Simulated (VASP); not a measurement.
# TiB4 (C2/m) in VASP: relaxation of cell and atoms with PBE+D3(BJ)

Aim: the relaxation of cell and atoms of TiB4 with PBE+D3(BJ).

All numbers are computed with VASP 6.6.1; they aren't measurements. Logs are shortened: lines on timing, memory, paths and dates and some standing lists are left out, and cuts for length are marked.

### Step 1. The cell of the first run

The structure is monoclinic, space group C2/m (No. 12). The conventional cell has a = 3.039 Å, b = 5.184 Å, c = 4.889 Å, α = 90.00°, β = 96.28°, γ = 90.00°. Within 3.1 Å of Ti (site symmetry 2/m) lie 12 B at 2.31 to 2.43 Å and 6 Ti at 3.00 to 3.04 Å. Within 2.3 Å of B (site symmetry 1) lie 5 B at 1.73 to 2.03 Å.

### Step 2. Relaxation of cell and atoms, PBE+D3(BJ)

File INCAR:

```
PREC = Accurate ; ENCUT = 600
EDIFF = 1E-6 ; ISMEAR = 0
SIGMA = 0.1 ; LREAL = False
LASPH = True ; NELM = 100
ALGO = Normal ; ISIF = 3
LWAVE = False ; LCHARG = False
GGA = PE ; IVDW = 12
IBRION = 2 ; NSW = 100
EDIFFG = -0.01
```

File KPOINTS:

```
Automatic mesh
0
Gamma
  14 14 8
```

File POSCAR:

```
TiB4
1.0
    1.5194068106     -2.5919255432      0.0000000000
    1.5194068106      2.5919255432      0.0000000000
   -0.5351510141      0.0000000000      4.8591972299
Ti B
1 4
Direct
    0.0000000000      0.0000000000      0.0000000000
    0.5806493677      0.2411295889      0.6716414265
    0.2411295889      0.5806493677      0.6716414265
    0.7588704111      0.4193506323      0.3283585735
    0.4193506323      0.7588704111      0.3283585735
```

Potentials or basis: VASP PAW PBE potentials, release 64 (Ti_sv, B).

Run with:

```console
cat potpaw_PBE.64/Ti_sv/POTCAR potpaw_PBE.64/B/POTCAR > POTCAR
mpirun -np 1 vasp_std > vasp.out
```

OUTCAR:

```text
PREC = Accurate
   ENCUT = 600
   EDIFF = 1E-6
   ISMEAR = 0
   LREAL = False
   LASPH = True
   NELM = 100
   ISIF = 3
   GGA = PE
   IVDW = 12
   IBRION = 2
   NSW = 100
   EDIFFG = -0.01
 IVDW          = 12

 ion  position               nearest neighbor table
   1  0.000  0.000  0.000-   2 2.31   3 2.31   4 2.31   5 2.31   4 2.34   5 2.34   2 2.34   3 2.34
                             2 2.43   4 2.43   3 2.43   5 2.43
   2  0.581  0.241  0.672-   3 1.73   3 1.73   3 1.76   4 1.82   5 2.03   1 2.31   1 2.34   1 2.43

   3  0.241  0.581  0.672-   2 1.73   2 1.73   2 1.76   5 1.82   4 2.03   1 2.31   1 2.34   1 2.43

   4  0.759  0.419  0.328-   5 1.73   5 1.73   5 1.76   2 1.82   3 2.03   1 2.31   1 2.34   1 2.43

   5  0.419  0.759  0.328-   4 1.73   4 1.73   4 1.76   3 1.82   2 2.03   1 2.31   1 2.34   1 2.43

  LATTYP: Found a base centered monoclinic cell.
 ALAT       =     3.0388136212
 B/A-ratio  =     1.7058799033
 C/A-ratio  =     1.6087123239
 COS(beta)  =    -0.1094696928

  Lattice vectors:

 A1 = (   1.5194068106,  -2.5919255432,   0.0000000000)
 A2 = (   1.5194068106,   2.5919255432,   0.0000000000)
 A3 = (  -0.5351510141,   0.0000000000,   4.8591972299)

Analysis of symmetry for initial positions (statically):
=====================================================================
 Subroutine PRICEL returns:
 Original cell was already a primitive cell.

 Routine SETGRP: Setting up the symmetry group for a
 base centered monoclinic supercell.

 Subroutine GETGRP returns: Found  4 space group operations
 (whereof  4 operations were pure point group operations)
 out of a pool of  4 trial point group operations.

The static configuration has the point symmetry C_2h.

Analysis of symmetry for dynamics (positions and initial velocities):
=====================================================================
 Subroutine PRICEL returns:
 Original cell was already a primitive cell.

 Routine SETGRP: Setting up the symmetry group for a
 base centered monoclinic supercell.

 Subroutine GETGRP returns: Found  4 space group operations
 (whereof  4 operations were pure point group operations)
 out of a pool of  4 trial point group operations.

The dynamic configuration has the point symmetry C_2h.

 Subroutine INISYM returns: Found  4 space group operations
[... 170 lines left out ...]
  energy-cutoff  :      600.00
  volume of cell :       38.27
      direct lattice vectors                 reciprocal lattice vectors
     1.519406811 -2.591925543  0.000000000     0.329075792 -0.192906776  0.036241633
     1.519406811  2.591925543  0.000000000     0.329075792  0.192906776  0.036241633
    -0.535151014  0.000000000  4.859197230     0.000000000  0.000000000  0.205795310

 POSITION                                       TOTAL-FORCE (eV/Angst)
 -----------------------------------------------------------------------------------
      0.00000      0.00000      0.00000         0.000000      0.000000     -0.000000
      0.88919     -0.88001      3.26364         0.000695      0.001209     -0.011500
      0.88919      0.88001      3.26364         0.000695     -0.001209     -0.011500
      1.61448     -0.88001      1.59556        -0.000695      0.001209      0.011500
      1.61448      0.88001      1.59556        -0.000695     -0.001209      0.011500
 -----------------------------------------------------------------------------------
    total drift:                                0.000000      0.000000      0.000000

  FREE ENERGIE OF THE ION-ELECTRON SYSTEM (eV)
  ---------------------------------------------------
  free  energy   TOTEN  =       -38.9002463590 eV

  energy  without entropy=      -38.8976062659  energy(sigma->0) =      -38.89892631

--------------------------------------- Ionic step        2  -------------------------------------------

 number of electron      24.0000004 magnetization

 Free energy of the ion-electron system (eV)
  ---------------------------------------------------
  ext. energy  EPLUGINS =         0.00000000
  ---------------------------------------------------
  free energy    TOTEN  =       -37.16886658 eV

  energy without entropy =      -37.16622313  energy(sigma->0) =      -37.16754485

 E-fermi :   9.3306     XC(G=0): -12.6311

 val. band max:        9.3193750072   @ k =  -0.0714   0.0000   0.1250
 cond. band min:       9.3355476625   @ k =   0.2143   0.2143   0.5000
 fundamental gap:      0.0161726553
 Fermi energy:         9.3305990845

 k-point     1 :       0.0000    0.0000    0.0000
  band No.  band energies     occupation
      1     -47.5743      2.00000
      2     -23.9532      2.00000
      3     -23.6725      2.00000
      4     -23.6410      2.00000
      5      -6.1002      2.00000
      6       0.0364      2.00000
[... 433 lines left out ...]
      3     -23.8792      2.00000
      4     -23.7908      2.00000
      5      -3.6835      2.00000
      6       0.7000      2.00000
[... 8 lines left out ...]
     15      12.4933      0.00000
     16      12.7038      0.00000

 [... further k-points ...]

------------------------ aborting loop because EDIFF is reached ----------------------------------------

 Edisp (eV)   -1.73140

 E8    (eV) :    -0.6750

  FORCE on cell =-STRESS in cart. coord.  units (eV):
  Direction    XX          YY          ZZ          XY          YZ          ZX
  --------------------------------------------------------------------------------------
  -------------------------------------------------------------------------------------
  Total      -0.01533    -0.00652     0.01044     0.00000     0.00000    -0.00362
  in kB      -0.64137    -0.27285     0.43704     0.00000     0.00000    -0.15133
  external pressure =       -0.16 kB  Pullay stress =        0.00 kB

 VOLUME and BASIS-vectors are now :
 -----------------------------------------------------------------------------
  energy-cutoff  :      600.00
  volume of cell :       38.29
      direct lattice vectors                 reciprocal lattice vectors
     1.519962722 -2.591945693  0.000252054     0.328949435 -0.192905276  0.036188088
     1.519962722  2.591945693  0.000252054     0.328949435  0.192905276  0.036188088
    -0.534540733  0.000000000  4.858971049    -0.000034128  0.000000000  0.205801135

 POSITION                                       TOTAL-FORCE (eV/Angst)
 -----------------------------------------------------------------------------------
      2.50538      0.00000      4.85948        -0.000000      0.000000      0.000000
      0.89009     -0.87996      3.26314        -0.004047     -0.003428     -0.001548
      0.89009      0.87996      3.26314        -0.004047      0.003428     -0.001548
      1.61530     -0.87996      1.59634         0.004047     -0.003428      0.001548
      1.61530      0.87996      1.59634         0.004047      0.003428      0.001548
 -----------------------------------------------------------------------------------
    total drift:                                0.000000      0.000000     -0.000000

  FREE ENERGIE OF THE ION-ELECTRON SYSTEM (eV)
  ---------------------------------------------------
  free  energy   TOTEN  =       -38.9002646075 eV

  energy  without entropy=      -38.8976211585  energy(sigma->0) =      -38.89894288

 reached required accuracy - stopping structural energy minimisation
```

CONTCAR:

```text
TiB4
   1.00000000000000
     1.5199627222378065   -2.5919456929379896    0.0002520542625515
     1.5199627222378065    2.5919456929379896    0.0002520542625515
    -0.5345407334964775    0.0000000000000000    4.8589710490235971
  Ti              B
     1     4
Direct
     1.0000000000000000    1.0000000000000000    1.0000000000000000
     0.5806290365089045    0.2411317606066976    0.6715272578819603
     0.2411317606066976    0.5806290365089045    0.6715272578819603
     0.7588682393933024    0.4193709634910955    0.3284727421180397
     0.4193709634910955    0.7588682393933024    0.3284727421180397

  0.00000000E+00  0.00000000E+00  0.00000000E+00
  0.00000000E+00  0.00000000E+00  0.00000000E+00
  0.00000000E+00  0.00000000E+00  0.00000000E+00
  0.00000000E+00  0.00000000E+00  0.00000000E+00
  0.00000000E+00  0.00000000E+00  0.00000000E+00
```

It took 9.9 min on 1 thread of Intel Xeon Platinum 8375C at 2.90GHz (Ice Lake), shared host; peak memory 0.44 GiB.

Results:

```
Free energy                            : -38.9003 eV
Relaxed volume                         : 7.66 Å³/atom
Relaxed cell                           : a = 3.005 Å, b = 3.005 Å, c = 4.888 Å, α = 93.17°, β = 93.17°, γ = 119.22°
Space group after relaxing (to 0.05 Å) : C2/m (No. 12)
Energy gained by relaxing              : 0.0 meV/atom
Ionic steps                            : 2
Pressure after relaxing                : 0.0 GPa
Largest force after relaxing           : 0.006 eV/Å
Band gap on the k mesh                 : zero (band 12 reaches 10.08 eV, above the bottom of band 13 at 8.90 eV)
Dispersion energy per atom             : -0.346 eV
```

Forces in eV/Å, atoms in the order of the input:
```
Ti   0.000  0.000  0.000
B   -0.004 -0.003 -0.002
B   -0.004  0.003 -0.002
B    0.004 -0.003  0.002
B    0.004  0.003  0.002
```

Stress tensor (GPa, compression positive):
```
-0.06  0.00 -0.02
 0.00 -0.03  0.00
-0.02  0.00  0.04
```

Final structure:
```xyz
5
Lattice="1.5200 -2.5919 0.0003 1.5200 2.5919 0.0003 -0.5345 0.0000 4.8590" Properties=species:S:1:pos:R:3 pbc="T T T"
Ti    2.5054    0.0000    4.8595
B     0.8901   -0.8800    3.2631
B     0.8901    0.8800    3.2631
B     1.6153   -0.8800    1.5963
B     1.6153    0.8800    1.5963
```

Caveat: pairwise dispersion overbinds metals, which lowers pressure and volume.
